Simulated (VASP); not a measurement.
A run of VASP 6.6.1 is set up as follows.

The input INCAR:

```
SYSTEM = PbSe
  PREC = Accurate
  ENCUT = 500
  EDIFF = 1E-6
  ISMEAR = 0
  SIGMA = 0.01
  LREAL = .False.
  LASPH = .True.
  NELM = 120
  ALGO = Normal
  ISIF = 2
  LWAVE = .False.
  LCHARG = .True.
  GGA = PE
  LELF = .True.
  LVHAR = .True.
  NBANDS = 17
  GGA_COMPAT = .False.
```

The input KPOINTS:

```
regular mesh
0
Gamma
  10 10 10
  0 0 0
```

The input POSCAR:

```
PbSe
1.0
    0.0000000000      3.0775381694      3.0775381694
    3.0775381694      0.0000000000      3.0775381694
    3.0775381694      3.0775381694      0.0000000000
Pb Se
1 1
Direct
    0.0000000000      0.0000000000      0.0000000000
    0.5000000000      0.5000000000      0.5000000000
```

Potentials or basis: VASP PAW PBE potentials, release 64 (Pb_d, Se).

Command:

```sh
$ cat potpaw_PBE.64/Pb_d/POTCAR potpaw_PBE.64/Se/POTCAR > POTCAR
$ mpirun -np 1 vasp_std > vasp.out
```

Question: What does it give for the band gap on the k mesh?

Answer: 0.35 eV.

Question: What does it give for the pressure?

Answer: 1.5 GPa.

Caveat: spin-orbit coupling is left out, which moves the levels of the heavy elements. A k mesh can miss the band edges.

Run time: the PBE single point behind this (2 atoms in its input) took 34 s of wall time on one MPI rank of Intel Xeon 8481C. The host was shared with other jobs.
